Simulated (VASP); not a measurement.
# Fe2O3 (R-3c) in VASP: further runs

The runs below take Fe2O3 through relaxation of cell and atoms, single point, with BLYP+D4, revPBE+D3(BJ), PBE, BLYP, PBE+D4.

Everything below comes from runs of VASP 6.6.1. Logs are shortened: lines on timing, memory, paths and dates and some standing lists are left out, and cuts for length are marked.

## 1. The cell of the first run

The structure is trigonal, space group R-3c (No. 167). The conventional cell has a = 5.038 Å, b = 5.038 Å, c = 13.772 Å, α = 90.00°, β = 90.00°, γ = 120.00°. Within 2.6 Å of Fe (site symmetry 3) lie 6 O at 1.95 to 2.12 Å. Within 2.9 Å of O (site symmetry 2) lie 4 Fe at 1.95 to 2.12 Å and 8 O at 2.67 to 2.89 Å.

## 2. Relaxation of cell and atoms, BLYP+D4, collinear spin, ferromagnetic start

File INCAR:

```
PREC = Accurate
ENCUT = 600
EDIFF = 1E-7
ISMEAR = -1
SIGMA = 0.05
LREAL = False
LASPH = True
NELM = 200
ALGO = Normal
ISIF = 3
LWAVE = False
LCHARG = False
ISPIN = 2
MAGMOM = 3 3 3 3 0 0 0 0 0 0
LORBIT = 11
LMAXMIX = 4
GGA = B5
ALDAX = 1.0
AGGAX = 1.0
AGGAC = 1.0
ALDAC = 0.0
IVDW = 13
IBRION = 2
NSW = 60
EDIFFG = -0.01
VDW_S6 = 1.0
VDW_S8 = 2.34076671
VDW_A1 = 0.44488865
VDW_A2 = 4.0933009
GGA_COMPAT = False
NELMIN = 4
KPAR = 4
```

File KPOINTS:

```
Automatic mesh
0
Gamma
  7 7 7
```

File POSCAR:

```
Fe2O3
1.0
    2.5190000000      1.4543453281      4.5906666667
   -2.5190000000      1.4543453281      4.5906666667
    0.0000000000     -2.9086906562      4.5906666667
Fe O
4 6
Direct
    0.3553000000      0.3553000000      0.3553000000
    0.1447000000      0.1447000000      0.1447000000
    0.6447000000      0.6447000000      0.6447000000
    0.8553000000      0.8553000000      0.8553000000
    0.5559000000      0.2500000000      0.9441000000
    0.2500000000      0.9441000000      0.5559000000
    0.9441000000      0.5559000000      0.2500000000
    0.4441000000      0.7500000000      0.0559000000
    0.7500000000      0.0559000000      0.4441000000
    0.0559000000      0.4441000000      0.7500000000
```

Potentials or basis: VASP PAW PBE potentials, release 64 (Fe, O).

Started as:

```console
> cat potpaw_PBE.64/Fe/POTCAR potpaw_PBE.64/O/POTCAR > POTCAR
> mpirun -np 4 vasp_std > vasp.out
```

OUTCAR:

```text
PREC = Accurate
   ENCUT = 600
   EDIFF = 1E-7
   ISMEAR = -1
   LREAL = False
   LASPH = True
   NELM = 200
   ISIF = 3
   ISPIN = 2
   LORBIT = 11
   GGA = B5
   IVDW = 13
   IBRION = 2
   NSW = 60
   EDIFFG = -0.01
   NELMIN = 4

 ion  position               nearest neighbor table
   1  0.355  0.355  0.355-   9 1.95  10 1.95   8 1.95   7 2.12   5 2.12   6 2.12   2 2.90   3 2.97
                             3 2.97   3 2.97
   2  0.145  0.145  0.145-   8 1.95  10 1.95   9 1.95   7 2.12   5 2.12   6 2.12   1 2.90   4 2.97
                             4 2.97   4 2.97
   3  0.645  0.645  0.645-   6 1.95   7 1.95   5 1.95  10 2.12   9 2.12   8 2.12   4 2.90   1 2.97
                             1 2.97   1 2.97
   4  0.855  0.855  0.855-   5 1.95   7 1.95   6 1.95  10 2.12   9 2.12   8 2.12   3 2.90   2 2.97
                             2 2.97   2 2.97
   5  0.556  0.250  0.944-   4 1.95   3 1.95   1 2.12   2 2.12
   6  0.250  0.944  0.556-   3 1.95   4 1.95   1 2.12   2 2.12
   7  0.944  0.556  0.250-   3 1.95   4 1.95   1 2.12   2 2.12
   8  0.444  0.750  0.056-   2 1.95   1 1.95   3 2.12   4 2.12
   9  0.750  0.056  0.444-   1 1.95   2 1.95   3 2.12   4 2.12
  10  0.056  0.444  0.750-   1 1.95   2 1.95   3 2.12   4 2.12

  LATTYP: Found a trigonal (rhomboedric) cell.
 ALAT       =     5.4345838643
 COS(alpha) =     0.5703114900

  Lattice vectors:

 A1 = (   2.5190000000,   1.4543453281,   4.5906666667)
 A2 = (  -2.5190000000,   1.4543453281,   4.5906666667)
 A3 = (   0.0000000000,  -2.9086906562,   4.5906666667)

Analysis of symmetry for initial positions (statically):
=====================================================================
 Subroutine PRICEL returns:
 Original cell was already a primitive cell.

 Routine SETGRP: Setting up the symmetry group for a
 trigonal (rhombohedral) supercell.

 Subroutine GETGRP returns: Found 12 space group operations
 (whereof  6 operations were pure point group operations)
 out of a pool of 12 trial point group operations.

The static configuration has the point symmetry S_6 .
 The point group associated with its full space group is D_3d.

Analysis of symmetry for dynamics (positions and initial velocities):
=====================================================================
 Subroutine PRICEL returns:
 Original cell was already a primitive cell.

 Routine SETGRP: Setting up the symmetry group for a
 trigonal (rhombohedral) supercell.

 Subroutine GETGRP returns: Found 12 space group operations
 (whereof  6 operations were pure point group operations)
 out of a pool of 12 trial point group operations.

The dynamic configuration has the point symmetry S_6 .
 The point group associated with its full space group is D_3d.

Analysis of structural, dynamic, and magnetic symmetry:
=====================================================================
 Subroutine PRICEL returns:
[... 160 lines left out ...]
  volume of cell :      100.91
 maximum number of plane-waves:      3388
 NGX is ok and might be reduce to    48

--------------------------------------- Ionic step        1  -------------------------------------------

 number of electron      68.0000009 magnetization      10.2000648

 number of electron      68.0000009 magnetization       8.6273562

 Free energy of the ion-electron system (eV)
  ---------------------------------------------------
  ext. energy  EPLUGINS =         0.00000000
  ---------------------------------------------------
  free energy    TOTEN  =       -69.46006928 eV

  energy without entropy =      -69.36580582  energy(sigma->0) =      -69.41293755

------------------------ aborting loop because EDIFF is reached ----------------------------------------

  DFT-D4 for vdW energy calculation

  Edisp (eV):   -5.33616
[... 129 lines left out ...]
  FREE ENERGIE OF THE ION-ELECTRON SYSTEM (eV)
  ---------------------------------------------------
  free  energy   TOTEN  =       -74.7113860738 eV

  energy  without entropy=      -74.6386740275  energy(sigma->0) =      -74.67503005

[... ionic steps 4 to 9 ...]

--------------------------------------- Ionic step       10  -------------------------------------------

 number of electron      67.9999996 magnetization       4.0000468

------------------------ aborting loop because EDIFF is reached ----------------------------------------
[... 91 lines left out ...]
--------------------------------------- Ionic step       12  -------------------------------------------

 number of electron      67.9999997 magnetization       4.0000522

 Free energy of the ion-electron system (eV)
  ---------------------------------------------------
  ext. energy  EPLUGINS =         0.00000000
  ---------------------------------------------------
  free energy    TOTEN  =       -70.35447454 eV

  energy without entropy =      -70.28200736  energy(sigma->0) =      -70.31824095

 E-fermi :   5.7493     XC(G=0): -11.8370

 val. band max:        5.7473824390   @ k =  -0.4286   0.1429   0.0000
 cond. band min:       5.7519551507   @ k =  -0.4286   0.1429   0.1429
 fundamental gap:      0.0045727118
 Fermi energy:         5.7493130532

 spin component 1

 k-point     1 :       0.0000    0.0000    0.0000
  band No.  band energies     occupation
      1     -15.1200      1.00000
      2     -13.2689      1.00000
      3     -13.2689      1.00000
      4     -13.2640      1.00000
      5     -13.1245      1.00000
      6     -13.1245      1.00000
[... 1165 lines left out ...]
     45      13.4679      0.00000
     46      15.6834      0.00000

 [... further k-points ...]

 spin component 2

 k-point     1 :       0.0000    0.0000    0.0000
  band No.  band energies     occupation
      1     -15.0505      1.00000
      2     -13.1953      1.00000
      3     -13.1953      1.00000
      4     -13.1936      1.00000
      5     -13.0529      1.00000
      6     -13.0529      1.00000
[... 1208 lines left out ...]
  FREE ENERGIE OF THE ION-ELECTRON SYSTEM (eV)
  ---------------------------------------------------
  free  energy   TOTEN  =       -74.8843331203 eV

  energy  without entropy=      -74.8118659480  energy(sigma->0) =      -74.84809953

 reached required accuracy - stopping structural energy minimisation

 total charge

# of ion       s       p       d       tot
------------------------------------------
    1        0.399   0.630   6.303   7.332
    2        0.399   0.630   6.303   7.332
    3        0.399   0.630   6.303   7.332
    4        0.399   0.630   6.303   7.332
    5        1.551   3.472   0.000   5.023
    6        1.551   3.472   0.000   5.023
    7        1.551   3.472   0.000   5.023
    8        1.551   3.472   0.000   5.023
    9        1.551   3.472   0.000   5.023
   10        1.551   3.472   0.000   5.023
--------------------------------------------------
tot         10.903  23.352  25.211  59.466

 magnetization (x)

# of ion       s       p       d       tot
------------------------------------------
    1        0.006   0.009   0.915   0.930
    2        0.006   0.009   0.915   0.930
    3        0.006   0.009   0.915   0.930
    4        0.006   0.009   0.915   0.930
    5        0.000   0.035   0.000   0.035
    6        0.000   0.035   0.000   0.035
    7        0.000   0.035   0.000   0.035
    8        0.000   0.035   0.000   0.035
    9        0.000   0.035   0.000   0.035
   10        0.000   0.035   0.000   0.035
--------------------------------------------------
tot          0.026   0.244   3.662   3.932
```

OSZICAR:

```text
N       E                     dE             d eps       ncg     rms          rms(c)
DAV:   1     0.873053374246E+03    0.87305E+03   -0.34150E+04  8096   0.194E+03
DAV:   2     0.700955707618E+02   -0.80296E+03   -0.73932E+03  8512   0.475E+02
[... 155 lines left out ...]
DAV:   3    -0.703544770487E+02    0.26863E-04   -0.95975E-05 11574   0.111E-01    0.564E-02
DAV:   4    -0.703544781877E+02   -0.11390E-05   -0.21820E-05 12238   0.723E-02    0.215E-02
DAV:   5    -0.703544741015E+02    0.40862E-05   -0.61160E-06 11804   0.461E-02    0.126E-02
DAV:   6    -0.703544744245E+02   -0.32301E-06   -0.23072E-06 11640   0.244E-02    0.636E-03
DAV:   7    -0.703544745409E+02   -0.11643E-06   -0.58801E-07  8388   0.115E-02    0.229E-03
DAV:   8    -0.703544745352E+02    0.56980E-08   -0.11301E-07  4730   0.353E-03
  12 F= -.74884333E+02 E0= -.74848100E+02  d E =-.150295E-02  mag=     4.0001
```

Wall time 72 min (4 MPI ranks of Oxide Virtual Turin-like, shared host); peak memory 0.63 GiB.

Results:

```
Free energy                                           : -74.8843 eV
Relaxed volume                                        : 8.82 Å³/atom
Relaxed cell                                          : a = 5.221 Å, b = 5.221 Å, c = 5.221 Å, α = 54.69°, β = 54.69°, γ = 54.69°
Space group after relaxing (to 0.1 Å)                 : R-3c (No. 167)
Energy gained by relaxing                             : 8.8 meV/atom
Ionic steps                                           : 12
Pressure after relaxing                               : 0.1 GPa
Largest force after relaxing                          : 0.007 eV/Å
Band gap on the k mesh                                : zero (filled and empty bands overlap)
Net moment                                            : 4.00 μB per cell
Site moments                                          : Fe +0.93; O +0.04 μB
Valence electrons inside the program's atomic spheres : Fe 7.33; O 5.02
Dispersion energy per atom                            : -0.453 eV
```

Forces in eV/Å, atoms in the order of the input:
```
Fe   0.000  0.000  0.007
Fe   0.000  0.000 -0.007
Fe   0.000  0.000 -0.007
Fe   0.000  0.000  0.007
O    0.001  0.001  0.000
O    0.001 -0.001  0.000
O   -0.001  0.000  0.000
O   -0.001 -0.001  0.000
O   -0.001  0.001  0.000
O    0.001  0.000  0.000
```

The path:
| step | energy change (eV) | largest force (eV/Å) | pressure (GPa) | volume (Å³) |
| --- | --- | --- | --- | --- |
| 1 | 0.0000 | 1.0436 | -17.02 | 100.91 |
| 2 | 0.1033 | 0.9809 | 7.79 | 86.05 |
| 3 | 0.0848 | 1.0438 | -0.54 | 88.74 |
| 4 | 0.0755 | 1.0239 | 2.45 | 87.72 |
| 5 | -0.0602 | 0.2376 | 1.83 | 87.77 |
| 6 | -0.0636 | 0.2591 | 1.83 | 87.78 |
| 7 | -0.0773 | 0.0186 | -2.37 | 89.08 |
| 8 | -0.0791 | 0.0649 | -1.33 | 88.74 |
| 9 | -0.0865 | 0.0557 | -0.05 | 88.24 |
| 10 | -0.0866 | 0.0629 | 0.15 | 88.17 |
| 11 | -0.0880 | 0.0133 | 0.11 | 88.19 |
| 12 | -0.0881 | 0.0073 | 0.10 | 88.20 |

Final structure:
```yaml
crystal:
  lattice:
    - [2.39835, 1.38469, 4.42652]
    - [-2.39835, 1.38469, 4.42652]
    - [0.00000, -2.76937, 4.42652]
  atoms:
    - { symbol: Fe, position: [0.34647, 0.34647, 0.34647] }
    - { symbol: Fe, position: [0.15353, 0.15353, 0.15353] }
    - { symbol: Fe, position: [0.65353, 0.65353, 0.65353] }
    - { symbol: Fe, position: [0.84647, 0.84647, 0.84647] }
    - { symbol: O, position: [0.56331, 0.25000, 0.93669] }
    - { symbol: O, position: [0.25000, 0.93669, 0.56331] }
    - { symbol: O, position: [0.93669, 0.56331, 0.25000] }
    - { symbol: O, position: [0.43669, 0.75000, 0.06331] }
    - { symbol: O, position: [0.75000, 0.06331, 0.43669] }
    - { symbol: O, position: [0.06331, 0.43669, 0.75000] }
```

Levels at points of the mesh, in eV from the Fermi level:
Spin up:
| k point | band 33 | band 34 | band 35 | band 36 | band 37 | band 38 | band 39 | band 40 |
| --- | --- | --- | --- | --- | --- | --- | --- | --- |
| (0.00, 0.00, 0.00) | -0.97 | -0.62 | -0.48 | -0.48 | 0.55 | 0.55 | 0.72 | 0.72 |
Spin down:
```tsv
k point	band 28	band 29	band 30	band 31	band 32	band 33	band 34	band 35	band 36	band 37
(0.00, 0.00, 0.00)	-0.75	-0.75	-0.65	-0.65	-0.30	0.33	0.33	0.48	0.88	1.15
```

Caveat: the PAW data sets were made with another functional, which shifts forces and pressure a little; semilocal functionals often make such compounds metallic where correlation or magnetic order opens a gap, which also shifts bond lengths; the run started ferromagnetic, and an antiferromagnetic order may lie lower in energy.

## 3. Relaxation of cell and atoms, revPBE+D3(BJ), collinear spin, ferromagnetic start

File INCAR:

```
PREC = Accurate
ENCUT = 600
EDIFF = 1E-7
ISMEAR = -1
SIGMA = 0.05
LREAL = F
LASPH = T
NELM = 200
ALGO = Normal
ISIF = 3
LWAVE = F
LCHARG = F
ISPIN = 2
MAGMOM = 3 3 3 3 0 0 0 0 0 0
LORBIT = 11
LMAXMIX = 4
GGA = RE
IVDW = 12
IBRION = 2
NSW = 60
EDIFFG = -0.01
GGA_COMPAT = F
NELMIN = 4
KPAR = 4
```

KPOINTS is that of step 2.

POSCAR is that of step 2.

Potentials or basis: VASP PAW PBE potentials, release 64 (Fe, O).

Started as:

```console
> cat potpaw_PBE.64/Fe/POTCAR potpaw_PBE.64/O/POTCAR > POTCAR
> mpirun -np 4 vasp_std > vasp.out
```

Run time: 88 min. Hardware: 4 MPI ranks of Oxide Virtual Turin-like, shared host; peak memory 0.65 GiB.

Results (log left out):

```
Free energy                                           : -74.4981 eV
Relaxed volume                                        : 8.70 Å³/atom
Relaxed cell                                          : a = 5.210 Å, b = 5.210 Å, c = 5.210 Å, α = 54.44°, β = 54.44°, γ = 54.44°
Space group after relaxing (to 0.1 Å)                 : R-3c (No. 167)
Energy gained by relaxing                             : 111.5 meV/atom
Ionic steps                                           : 15
Pressure after relaxing                               : 0.0 GPa
Largest force after relaxing                          : 0.007 eV/Å
Band gap on the k mesh                                : zero (filled and empty bands overlap)
Net moment                                            : 4.00 μB per cell
Site moments                                          : Fe +0.94; O +0.03 μB
Valence electrons inside the program's atomic spheres : Fe 7.38; O 5.03
Dispersion energy per atom                            : -0.385 eV
```

Forces on the atoms (eV/Å):
```
Fe   0.000  0.000 -0.007
Fe   0.000  0.000  0.007
Fe   0.000  0.000  0.007
Fe   0.000  0.000 -0.007
O   -0.001 -0.001  0.000
O   -0.001  0.001  0.000
O    0.001  0.000  0.000
O    0.001  0.001  0.000
O    0.001 -0.001  0.000
O   -0.001  0.000  0.000
```

Step by step:
| step | energy change (eV) | largest force (eV/Å) | pressure (GPa) | volume (Å³) |
| --- | --- | --- | --- | --- |
| 1 | 0.0000 | 0.8266 | -4.43 | 100.91 |
| 2 | -0.2666 | 0.8530 | -7.86 | 96.89 |
| 3 | -0.9756 | 0.9574 | 6.60 | 85.46 |
| 4 | -0.9683 | 0.2744 | -9.17 | 90.59 |
| 5 | -1.0672 | 0.2923 | -2.43 | 88.13 |
| 6 | -1.0684 | 0.3106 | -1.58 | 87.86 |
| 7 | -1.0579 | 0.0105 | 7.59 | 84.72 |
| 8 | -1.0938 | 0.1757 | 2.40 | 86.40 |
| 9 | -1.0990 | 0.2584 | -1.76 | 87.54 |
| 10 | -1.1107 | 0.0840 | 0.05 | 87.01 |
| 11 | -1.1141 | 0.0308 | -0.27 | 87.14 |
| 12 | -1.1145 | 0.0156 | -0.45 | 87.20 |
| 13 | -1.1144 | 0.0254 | 0.68 | 86.83 |
| 14 | -1.1148 | 0.0203 | 0.06 | 87.04 |
| 15 | -1.1149 | 0.0070 | 0.04 | 87.03 |

Final structure:
```
Fe O
1.0
     2.38314    1.37591    4.42374
    -2.38314    1.37591    4.42374
     0.00000   -2.75181    4.42374
Fe O
4 6
Direct
  0.34561 0.34561 0.34561
  0.15439 0.15439 0.15439
  0.65439 0.65439 0.65439
  0.84561 0.84561 0.84561
  0.56404 0.25000 0.93596
  0.25000 0.93596 0.56404
  0.93596 0.56404 0.25000
  0.43596 0.75000 0.06404
  0.75000 0.06404 0.43596
  0.06404 0.43596 0.75000
```

Levels at points of the mesh, in eV from the Fermi level:
Spin up:
| k point | band 32 | band 33 | band 34 | band 35 | band 36 | band 37 | band 38 | band 39 | band 40 | band 41 |
| --- | --- | --- | --- | --- | --- | --- | --- | --- | --- | --- |
| (0.00, 0.00, 0.00) | -1.50 | -1.05 | -0.64 | -0.55 | -0.55 | 0.44 | 0.44 | 0.62 | 0.62 | 2.27 |
Spin down:
```csv
k point,band 28,band 29,band 30,band 31,band 32,band 33,band 34,band 35,band 36,band 37
"(0.00, 0.00, 0.00)",-0.79,-0.79,-0.68,-0.68,-0.31,0.31,0.31,0.48,0.92,1.08
```

Caveat: the PAW data sets were made with another functional, which shifts forces and pressure a little; semilocal functionals often make such compounds metallic where correlation or magnetic order opens a gap, which also shifts bond lengths; the run started ferromagnetic, and an antiferromagnetic order may lie lower in energy. With open d or f shells a metallic result of revPBE can be an artefact of self-interaction; +U or a hybrid may open a gap.

## 4. Single point, PBE, collinear spin, ferromagnetic start

This run uses another cell than the first one, of 8.75 Å³/atom.

File INCAR:

```
SYSTEM = Fe2O3
PREC = Accurate ; ENCUT = 600
EDIFF = 1E-6 ; ISMEAR = -1
SIGMA = 0.05 ; LREAL = .FALSE.
LASPH = .TRUE. ; NELM = 200
ALGO = Normal ; ISIF = 2
LWAVE = .FALSE. ; LCHARG = .FALSE.
ISPIN = 2 ; MAGMOM = 3 3 3 3 0 0 0 0 0 0
LORBIT = 11 ; LMAXMIX = 4
GGA = PE ; NBANDS = 49
GGA_COMPAT = .FALSE.
```

File KPOINTS:

```
regular mesh
0
G
  7 7 7
  0 0 0
```

File POSCAR:

```
Fe2O3
1.0
    2.3863714661      1.3777722083      4.4363739455
   -2.3863714661      1.3777722083      4.4363739455
    0.0000000000     -2.7555444167      4.4363739455
Fe O
4 6
Direct
    0.3454997541      0.3454997541      0.3454997541
    0.1545002459      0.1545002459      0.1545002459
    0.6545002459      0.6545002459      0.6545002459
    0.8454997541      0.8454997541      0.8454997541
    0.5631242124      0.2500000000      0.9368757876
    0.2500000000      0.9368757876      0.5631242124
    0.9368757876      0.5631242124      0.2500000000
    0.4368757876      0.7500000000      0.0631242124
    0.7500000000      0.0631242124      0.4368757876
    0.0631242124      0.4368757876      0.7500000000
```

Started as:

```console
> cat potpaw_PBE.64/Fe/POTCAR potpaw_PBE.64/O/POTCAR > POTCAR
> mpirun -np 1 vasp_std > vasp.out
```

Wall time 23 min (1 thread of Oxide Virtual Turin-like, shared host); peak memory 0.49 GiB.

Results (log left out):

```
Free energy                                           : -74.6667 eV
Pressure                                              : 1.3 GPa
Largest force                                         : 0.040 eV/Å
Band gap on the k mesh                                : zero (filled and empty bands overlap)
Net moment                                            : 4.00 μB per cell
Site moments                                          : Fe +0.94; O +0.03 μB
Valence electrons inside the program's atomic spheres : Fe 7.37; O 5.01
```

Forces on the atoms (eV/Å):
```
Fe   0.000  0.000  0.040
Fe   0.000  0.000 -0.040
Fe   0.000  0.000 -0.040
Fe   0.000  0.000  0.040
O    0.010  0.017  0.000
O    0.010 -0.017  0.000
O   -0.020  0.000  0.000
O   -0.010 -0.017  0.000
O   -0.010  0.017  0.000
O    0.020  0.000  0.000
```

Levels at points of the mesh, in eV from the Fermi level:
Spin up:
```
           k point  band 32  band 33  band 34  band 35  band 36  band 37  band 38  band 39  band 40  band 41
(0.00, 0.00, 0.00)    -1.48    -1.03    -0.62    -0.56    -0.56     0.43     0.43     0.60     0.60     2.24
```
Spin down:
| k point | band 30 | band 31 | band 32 | band 33 | band 34 | band 35 |
| --- | --- | --- | --- | --- | --- | --- |
| (0.00, 0.00, 0.00) | -0.66 | -0.66 | -0.31 | 0.30 | 0.30 | 0.45 |

Caveat: semilocal functionals often make such compounds metallic where correlation or magnetic order opens a gap, which also shifts bond lengths; the run started ferromagnetic, and an antiferromagnetic order may lie lower in energy.

[end of part 1 of 2]
